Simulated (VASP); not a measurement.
# Fe (P6_3/mmc) in VASP: relaxation of cell and atoms with PBE

Aim: the relaxation of cell and atoms of Fe with PBE.

Program: VASP 6.6.1. These are calculated values, not measurements. Logs are shortened: lines on timing, memory, paths and dates and some standing lists are left out, and cuts for length are marked.

### Step 1. The cell of the first run

The structure is hexagonal, space group P6_3/mmc (No. 194). The conventional cell has a = 2.429 Å, b = 2.429 Å, c = 3.760 Å, α = 90.00°, β = 90.00°, γ = 120.00°. Fe (site symmetry -6m2) has 12 Fe at 2.35 to 2.43 Å within 3.1 Å.

### Step 2. Relaxation of cell and atoms, PBE

File INCAR:

```
SYSTEM = Fe
ALGO     = Normal         ! electronic algorithm
EDIFF    = 1E-7           ! SCF threshold, eV
EDIFFG   = -0.01          ! ionic threshold
ENCUT    = 600            ! plane-wave cutoff, eV
GGA      = PE             ! functional
GGA_COMPAT= .False.      
IBRION   = 2              ! ionic algorithm
ISIF     = 3              ! what is computed and relaxed
ISMEAR   = -1             ! smearing method
LASPH    = .True.         ! aspherical terms in the spheres
LCHARG   = .False.        ! write CHGCAR
LREAL    = .False.        ! projectors in reciprocal space
LWAVE    = .False.        ! write WAVECAR
NELM     = 120            ! most SCF steps
NELMIN   = 4            
NSW      = 80             ! ionic steps
PREC     = Accurate       ! precision mode
SIGMA    = 0.1            ! smearing width, eV
```

File KPOINTS:

```
k-points
0
Gamma
  6 6 4
  0 0 0
```

File POSCAR:

```
Fe
1.0
    1.2145872455     -2.1037268194      0.0000000000
    1.2145872455      2.1037268194      0.0000000000
    0.0000000000      0.0000000000      3.7595899157
Fe
2
Direct
    0.3333333333      0.6666666667      0.2500000000
    0.6666666667      0.3333333333      0.7500000000
```

Potentials or basis: VASP PAW PBE potentials, release 64 (Fe).

Command:

```sh
cat potpaw_PBE.64/Fe/POTCAR > POTCAR
mpirun -np 1 vasp_std > vasp.out
```

OUTCAR:

```text
SYSTEM = Fe
   EDIFF = 1E-7
   EDIFFG = -0.01
   ENCUT = 600
   GGA = PE
   IBRION = 2
   ISIF = 3
   ISMEAR = -1
   LASPH = .True.
   LREAL = .False.
   NELM = 120
   NELMIN = 4
   NSW = 80
   PREC = Accurate

 ion  position               nearest neighbor table
   1  0.333  0.667  0.250-   2 2.35   2 2.35   2 2.35   2 2.35   2 2.35   2 2.35
   2  0.667  0.333  0.750-   1 2.35   1 2.35   1 2.35   1 2.35   1 2.35   1 2.35

  LATTYP: Found a hexagonal cell.
 ALAT       =     2.4291744910
 C/A-ratio  =     1.5476821157

  Lattice vectors:

 A1 = (   1.2145872455,  -2.1037268194,   0.0000000000)
 A2 = (   1.2145872455,   2.1037268194,   0.0000000000)
 A3 = (   0.0000000000,   0.0000000000,   3.7595899157)

Analysis of symmetry for initial positions (statically):
=====================================================================
 Subroutine PRICEL returns:
 Original cell was already a primitive cell.

 Routine SETGRP: Setting up the symmetry group for a
 hexagonal supercell.

 Subroutine GETGRP returns: Found 24 space group operations
 (whereof 12 operations were pure point group operations)
 out of a pool of 24 trial point group operations.

The static configuration has the point symmetry D_3d.
 The point group associated with its full space group is D_6h.

Analysis of symmetry for dynamics (positions and initial velocities):
=====================================================================
 Subroutine PRICEL returns:
 Original cell was already a primitive cell.

 Routine SETGRP: Setting up the symmetry group for a
 hexagonal supercell.

 Subroutine GETGRP returns: Found 24 space group operations
 (whereof 12 operations were pure point group operations)
 out of a pool of 24 trial point group operations.

The dynamic configuration has the point symmetry D_3d.
 The point group associated with its full space group is D_6h.

 Subroutine INISYM returns: Found 24 space group operations
 (whereof 12 operations are pure point group operations),
 and found     1 'primitive' translations

----------------------------------------------------------------------------------------

                                     Primitive cell

  volume of cell :      19.2127

  direct lattice vectors                    reciprocal lattice vectors
     1.214587245 -2.103726819  0.000000000     0.411662482 -0.237673445  0.000000000
     1.214587245  2.103726819  0.000000000     0.411662482  0.237673445  0.000000000
     0.000000000  0.000000000  3.759589916     0.000000000  0.000000000  0.265986457

  length of vectors
     2.429174491  2.429174491  3.759589916     0.475346890  0.475346890  0.265986457

  position of ions in fractional coordinates (direct lattice)
     0.333333333  0.666666667  0.250000000
     0.666666667  0.333333333  0.750000000

  ion indices of the primitive-cell ions
   primitive index   ion index
                 1           1
                 2           2

----------------------------------------------------------------------------------------

 KPOINTS: k-points

Automatic generation of k-mesh.
 Grid dimensions read from file:
 generate k-points for:    6    6    4

 Generating k-lattice:

  Cartesian coordinates                     Fractional coordinates (reciprocal lattice)
     0.068610414 -0.039612241  0.000000000     0.166666667  0.000000000  0.000000000
     0.068610414  0.039612241  0.000000000     0.000000000  0.166666667  0.000000000
     0.000000000  0.000000000  0.066496614     0.000000000  0.000000000  0.250000000

  Length of vectors
     0.079224482  0.079224482  0.066496614

  Shift w.r.t. Gamma in fractional coordinates (k-lattice)
     0.000000000  0.000000000  0.000000000

 Subroutine IBZKPT returns following result:
 ===========================================

 Found     21 irreducible k-points:

 Following reciprocal coordinates:
            Coordinates               Weight
  0.000000  0.000000  0.000000      1.000000
  0.166667  0.000000  0.000000      6.000000
  0.333333  0.000000  0.000000      6.000000
  0.500000  0.000000  0.000000      3.000000
  0.166667  0.166667  0.000000      6.000000
  0.333333  0.166667  0.000000     12.000000
[... 13 lines left out ...]
  0.333333  0.166667  0.500000     12.000000
  0.333333  0.333333  0.500000      2.000000
   k-points           NKPTS =     21   k-points in BZ     NKDIM =     21   number of bands    NBANDS=     12
   number of dos      NEDOS =    301   number of ions     NIONS =      2
   total plane-waves  NPLWV =  12000
   dimension x,y,z NGX =    20 NGY =   20 NGZ =   30
   dimension x,y,z NGXF=    40 NGYF=   40 NGZF=   60
   ions per type =               2
   NGX,Y,Z   is equivalent  to a cutoff of  13.69, 13.69, 13.27 a.u.
   NGXF,Y,Z  is equivalent  to a cutoff of  27.37, 27.37, 26.53 a.u.
 SYSTEM =  Fe
   PREC   = accura    normal or accurate (medium, high low for compatibility)
   ISTART =      0    job   : 0-new  1-cont  2-samecut
   ICHARG =      2    charge: 1-file 2-atom 10-const
   ISPIN  =      1    spin polarized calculation?
   LNONCOLLINEAR =      F non collinear calculations
   LSORBIT =      F    spin-orbit coupling
   LASPH  =      T    aspherical Exc in radial PAW
   ENCUT  =  600.0 eV  44.10 Ry    6.64 a.u.   4.85  4.85  7.51*2*pi/ulx,y,z
   NELM   =    120;   NELMIN=  4; NELMDL= -5     # of ELM steps
   EDIFF  = 0.1E-06   stopping-criterion for ELM
   LREAL  =      F    real-space projection
   EDIFFG = -.1E-01   stopping-criterion for IOM
   NSW    =     80    number of steps for IOM
   IBRION =      2    ionic relax: 0-MD 1-quasi-New 2-CG
   NFREE  =      1    steps in history (QN), initial steepest desc. (CG)
   ISIF   =      3    stress and relaxation
   ISYM   =      2    0-nonsym 1-usesym 2-fastsym
   POTIM  = 0.5000    time-step for ionic-motion
   TEBEG  =    0.0;   TEEND  =   0.0 temperature during run
   PSTRESS=    0.0 pullay stress
   NELECT =      16.0000    total number of electrons
   NUPDOWN=      -1.0000    fix difference up-down
   EMIN   =  10.00;   EMAX   =-10.00  energy-range for DOS
   EFERMI =   0.00;   METHOD = LEGACY
   ISMEAR =    -1;   SIGMA  =   0.10  broadening in eV -4-tet -1-fermi 0-gaus
   EFERMI_NEDOS =   21; number of points for ismear=-14 and -15
   IALGO  =     38    algorithm
   IMIX   =      4    mixing-type and parameters
     AMIX     =   0.40;   BMIX     =  1.00
     AMIX_MAG =   1.60;   BMIX_MAG =  1.00
  volume/ion in A,a.u.               =       9.61        64.83
  Fermi-wavevector in a.u.,A,eV,Ry     =   1.540229  2.910611 32.277177  2.372306
  Thomas-Fermi vector in A             =   2.646346
   LORBIT       =      0    0 simple, 1 ext, 2 COOP (PROOUT), +10 PAW based schemes
   GGA     = PE    functional components
   LHFCALC =     F    Hartree Fock is set to
   AEXX    =    0.0000 exact exchange contribution
   IVDW    =     0    specifies the selected vdW correction
   LEPSILON=     F    determine dielectric tensor
   LRPA    =     F    only Hartree local field effects (RPA)
 conjugate gradient relaxation of ions
 non-spin polarized calculation
  energy-cutoff  :      600.00
  volume of cell :       19.21
 maximum number of plane-waves:       675
 NGX is ok and might be reduce to    20
   NGX =  9   NGY =  9   NGZ = 15

--------------------------------------- Ionic step        1  -------------------------------------------

 number of electron      16.0000000 magnetization

 Free energy of the ion-electron system (eV)
  ---------------------------------------------------
  ext. energy  EPLUGINS =         0.00000000
  ---------------------------------------------------
  free energy    TOTEN  =       -16.24627241 eV

  energy without entropy =      -16.14651549  energy(sigma->0) =      -16.19639395

------------------------ aborting loop because EDIFF is reached ----------------------------------------

  FORCE on cell =-STRESS in cart. coord.  units (eV):
  Direction    XX          YY          ZZ          XY          YZ          ZX
  --------------------------------------------------------------------------------------
  -------------------------------------------------------------------------------------
  Total        2.0990228      2.0990228      3.1221482     -0.0000000     -0.0000000      0.0000000
  in kB      175.0407669    175.0407669    260.3607843     -0.0000000     -0.0000000      0.0000000
  external PRESSURE =     203.4807727 kB  Pullay stress =       0.0000000 kB

 VOLUME and BASIS-vectors are now :
 -----------------------------------------------------------------------------
  energy-cutoff  :      600.00
  volume of cell :       19.21
      direct lattice vectors                 reciprocal lattice vectors
     1.214587245 -2.103726819  0.000000000     0.411662482 -0.237673445  0.000000000
     1.214587245  2.103726819  0.000000000     0.411662482  0.237673445  0.000000000
     0.000000000  0.000000000  3.759589916     0.000000000  0.000000000  0.265986457

 POSITION                                       TOTAL-FORCE (eV/Angst)
 -----------------------------------------------------------------------------------
      1.21459      0.70124      0.93990        -0.000000      0.000000      0.000000
      1.21459     -0.70124      2.81969         0.000000     -0.000000      0.000000
 -----------------------------------------------------------------------------------
    total drift:                                0.000000     -0.000000     -0.000000

  FREE ENERGIE OF THE ION-ELECTRON SYSTEM (eV)
  ---------------------------------------------------
  free  energy   TOTEN  =       -16.2462724130 eV
[... 233 lines left out ...]
 VOLUME and BASIS-vectors are now :
 -----------------------------------------------------------------------------
  energy-cutoff  :      600.00
  volume of cell :       20.46
      direct lattice vectors                 reciprocal lattice vectors
     1.233854441 -2.137098581  0.000000000     0.405234186 -0.233962066 -0.000000000
     1.233854441  2.137098581  0.000000000     0.405234186  0.233962066 -0.000000000
     0.000000000  0.000000000  3.878988377    -0.000000000  0.000000000  0.257799174

 POSITION                                       TOTAL-FORCE (eV/Angst)
 -----------------------------------------------------------------------------------
      1.23385      0.71237      0.96975         0.000000      0.000000      0.000000
      1.23385     -0.71237      2.90924        -0.000000     -0.000000      0.000000
 -----------------------------------------------------------------------------------
    total drift:                                0.000000      0.000000     -0.000000

  FREE ENERGIE OF THE ION-ELECTRON SYSTEM (eV)
  ---------------------------------------------------
  free  energy   TOTEN  =       -16.3238574341 eV

  energy  without entropy=      -16.2127903124  energy(sigma->0) =      -16.26832387

--------------------------------------- Ionic step        9  -------------------------------------------

 number of electron      15.9999999 magnetization

 Free energy of the ion-electron system (eV)
  ---------------------------------------------------
  ext. energy  EPLUGINS =         0.00000000
  ---------------------------------------------------
  free energy    TOTEN  =       -16.32389654 eV

  energy without entropy =      -16.21305745  energy(sigma->0) =      -16.26847699

 E-fermi :   6.9948     XC(G=0): -13.7762

 val. band max:        6.9254147223   @ k =   0.3333   0.0000   0.2500
 cond. band min:       6.9978767957   @ k =   0.5000   0.0000   0.5000
 fundamental gap:      0.0724620734
 Fermi energy:         6.9948171712

 k-point     1 :       0.0000    0.0000    0.0000
  band No.  band energies     occupation
      1      -2.0196      2.00000
      2       1.9757      2.00000
      3       5.2516      2.00000
      4       5.2516      2.00000
      5       5.4186      2.00000
      6       5.7253      1.99999
      7       5.7253      1.99999
      8       6.0292      1.99987
      9       6.0292      1.99987
     10       7.5005      0.01265
     11       7.6082      0.00433
     12       7.6082      0.00433

 k-point     2 :       0.1667    0.0000    0.0000
  band No.  band energies     occupation
      1      -1.0279      2.00000
      2       2.5441      2.00000
      3       4.5524      2.00000
      4       4.8696      2.00000
      5       5.4625      2.00000
      6       5.6924      2.00000
      7       5.8008      1.99999
      8       5.9884      1.99991
      9       6.0283      1.99987
     10       6.2000      1.99929
     11       7.7587      0.00096
     12      10.8968      0.00000
[... 296 lines left out ...]
 VOLUME and BASIS-vectors are now :
 -----------------------------------------------------------------------------
  energy-cutoff  :      600.00
  volume of cell :       20.43
      direct lattice vectors                 reciprocal lattice vectors
     1.233335357 -2.136199501  0.000000000     0.405404740 -0.234060536 -0.000000000
     1.233335357  2.136199501 -0.000000000     0.405404740  0.234060536 -0.000000000
     0.000000000  0.000000000  3.876523145    -0.000000000  0.000000000  0.257963119

 POSITION                                       TOTAL-FORCE (eV/Angst)
 -----------------------------------------------------------------------------------
      1.23334      0.71207      0.96913         0.000000      0.000000      0.000000
      1.23334     -0.71207      2.90739        -0.000000     -0.000000      0.000000
 -----------------------------------------------------------------------------------
    total drift:                                0.000000      0.000000     -0.000000

  FREE ENERGIE OF THE ION-ELECTRON SYSTEM (eV)
  ---------------------------------------------------
  free  energy   TOTEN  =       -16.3238965423 eV

  energy  without entropy=      -16.2130574463  energy(sigma->0) =      -16.26847699

 reached required accuracy - stopping structural energy minimisation
```

Wall time 29 s (1 thread of Intel Xeon Platinum 8488C (Sapphire Rapids), shared host); peak memory 0.13 GiB.

Results:

```
Free energy                            : -16.3239 eV
Relaxed volume                         : 10.21 Å³/atom
Relaxed cell                           : a = 2.467 Å, b = 2.467 Å, c = 3.877 Å, α = 90.00°, β = 90.00°, γ = 120.00°
Space group after relaxing (to 0.05 Å) : P6_3/mmc (No. 194)
Energy gained by relaxing              : 38.8 meV/atom
Ionic steps                            : 9
Pressure after relaxing                : 0.0 GPa
Band gap on the k mesh                 : zero (band 8 reaches 7.69 eV, above the bottom of band 9 at 6.03 eV)
```

The path:
| step | energy change (eV) | largest force (eV/Å) | pressure (GPa) | volume (Å³) |
| --- | --- | --- | --- | --- |
| 1 | 0.0000 | 0.0000 | 20.35 | 19.21 |
| 2 | 0.1232 | 0.0000 | -24.19 | 22.80 |
| 3 | -0.0767 | 0.0000 | -0.85 | 20.49 |
| 4 | -0.0768 | 0.0000 | -0.32 | 20.45 |
| 5 | -0.0768 | 0.0000 | 0.04 | 20.43 |
| 6 | -0.0776 | 0.0000 | 0.36 | 20.40 |
| 7 | -0.0776 | 0.0000 | 0.32 | 20.41 |
| 8 | -0.0776 | 0.0000 | -0.40 | 20.46 |
| 9 | -0.0776 | 0.0000 | 0.03 | 20.43 |

Final structure:
```
CELL_PARAMETERS angstrom
1.23334 -2.13620 0.00000
1.23334 2.13620 0.00000
0.00000 0.00000 3.87652
ATOMIC_POSITIONS crystal
Fe 0.33333 0.66667 0.25000
Fe 0.66667 0.33333 0.75000
```

Levels at points of the mesh, in eV from the Fermi level:
```tsv
k point	band 5	band 6	band 7	band 8	band 9	band 10	band 11	band 12
(0.00, 0.00, 0.00)	-1.58	-1.27	-1.27	-0.97	-0.97	0.51	0.61	0.61
(0.50, 0.00, 0.00)	-2.07	-1.59	-1.14	0.70	0.93	0.99	2.56	4.69
(0.00, 0.00, 0.50)	-1.87	-1.87	-1.87	-1.87	0.23	0.23	0.23	0.23
(0.50, 0.00, 0.50)	-0.75	-0.75	0.00	0.00	0.84	0.84	2.37	2.37
```

Caveat: the k points lie up to 0.49 Å⁻¹ apart in the final cell; the run has no spin polarisation.
